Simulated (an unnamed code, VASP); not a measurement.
**Ga7N5: VASP beside the unnamed code**

```
Ga N
1.0
     0.00000    0.00000    5.24317
     4.82756   -2.78719    0.00000
     0.00000    5.57438    0.00000
Ga N
7 5
Direct
  0.41249 0.33333 0.33333
  0.51257 0.00000 0.66667
  0.51257 0.66667 0.00000
  0.02370 0.94820 0.33333
  0.02370 0.71847 0.71847
  0.02370 0.33333 0.94820
  0.84871 0.33333 0.33333
  0.87564 0.00000 0.66667
  0.87564 0.66667 0.00000
  0.38043 0.97200 0.33333
  0.38043 0.69467 0.69467
  0.38043 0.33333 0.97200
```

Alike in both runs: functional PBE; k mesh 3 × 3 × 3; occupations gaussian, width 0.01 eV; no spin polarisation.

The unnamed code relaxed the structure, and its values are those at the end. VASP's run is a single point on that final structure, the one shown.

|  | VASP | unnamed code |
| --- | --- | --- |
| version | VASP 6.6.1 | unnamed code |
| potentials or method | VASP PAW PBE potentials, release 64 (Ga_d, N) | scalar-relativistic, plane waves, PAW |
| plane-wave cutoff (eV) | 520 | 420 |
| valence electrons in the cell | 116 | 116 |

|  | VASP | unnamed code | unnamed code less VASP |
| --- | --- | --- | --- |
| gap on the k mesh at the Fermi level (eV) | none | none | - |
| rms of the force components (eV/Å) | 0.009 | 0.006 | -0.0028 |

A gap of «none» marks a metal or a gap that the smearing closes. With one functional, cell and mesh, what is left measures potentials, basis and numerics.

The k mesh is coarse, so the values compare programs but aren't converged.

Cost of the runs:

|  | VASP | unnamed code |
| --- | --- | --- |
| wall time | not given | 19 s |
| run on | 1 core | 4 threads |
| processor | Intel Xeon 8259CL | Arm Neoverse V1 |
| launch command | `mpirun -np 1 vasp_std > vasp.out` | `dft run input.yaml --threads 4 --pin off --max-ram 8192MiB --backend cpu --events-out ev --progress --plain --runs-dir out` |

Each run was timed once on a host shared with other jobs, which can slow it. The unnamed code's time covers its whole relaxation, of 6 steps. The unnamed code was a development build. These times show the scale of the cost.
